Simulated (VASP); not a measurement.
Write the native input for VASP 6.6.1 that does the following.

- Task: single point
- Functional: r2SCAN
- Potentials or basis: VASP PAW PBE potentials, release 64 (Cd, Se)
- Cutoff: 520 eV
- k mesh: 9 × 9 × 6
- Occupations: gaussian, width 0.01 eV
- Spin: no spin polarisation
- Dipole correction: no
- Further INCAR settings: ALGO = Normal; EDIFF = 1e-07; NBANDS = 26

CdSe:

```
Cd Se
1.0
     4.30214    0.00000    0.00000
    -2.15107    3.72576    0.00000
     0.00000    0.00000    7.02146
Cd Se
2 2
Direct
  0.33333 0.66667 0.96285
  0.66667 0.33333 0.46285
  0.33333 0.66667 0.41315
  0.66667 0.33333 0.91315
```

This cell differs from its parent crystal: atoms moved along the polar distortion.

The input as run:

POSCAR

```
CdSe
1.0
    4.3021423044      0.0000000000      0.0000000000
   -2.1510711522      3.7257645263      0.0000000000
    0.0000000000      0.0000000000      7.0214577968
Cd Se
2 2
Direct
    0.3333333333      0.6666666667     -0.0371460416
    0.6666666667      0.3333333333      0.4628539584
    0.3333333333      0.6666666667      0.4131460416
    0.6666666667      0.3333333333      0.9131460416
```

INCAR.step1

```
PREC = Accurate
ENCUT = 520
ISMEAR = 0
SIGMA = 0.01
LREAL = False
LASPH = True
NELM = 100
NBANDS = 26
GGA = PE
ALGO = Normal
EDIFF = 1E-4
LWAVE = True
LCHARG = False
```

INCAR.step2

```
PREC = Accurate
ENCUT = 520
EDIFF = 1E-7
ISMEAR = 0
SIGMA = 0.01
LREAL = False
LASPH = True
NELM = 100
ALGO = Normal
ISIF = 2
LWAVE = False
LCHARG = False
METAGGA = R2SCAN
LMIXTAU = True
NBANDS = 26
ISTART = 1
```

KPOINTS

```
regular mesh
0
Gamma
  9 9 6
```

Potentials or basis: VASP PAW PBE potentials, release 64 (Cd, Se).

Command:

```bash
$ cat potpaw_PBE.64/Cd/POTCAR potpaw_PBE.64/Se/POTCAR > POTCAR
$ cp INCAR.step1 INCAR
$ mpirun -np 1 vasp_std > vasp.out
$ cp INCAR.step2 INCAR
$ mpirun -np 1 vasp_std > vasp.out
```

It gave:

```yaml
Pressure: 4.5 GPa
Largest_force: 0.674 eV/Å
Band_gap_on_the_k_mesh: 1.42 eV
```

Caveat: the cell differs from its parent crystal (atoms moved along the polar distortion); the stress differs along the axes, from -2 to 8 GPa; the PAW data sets were made with another functional, which shifts forces and pressure a little.

It took 7.9 min on 1 thread of Intel(R) Xeon(R) 6975P-C (Granite Rapids), on a shared host, peak memory 0.31 GiB.
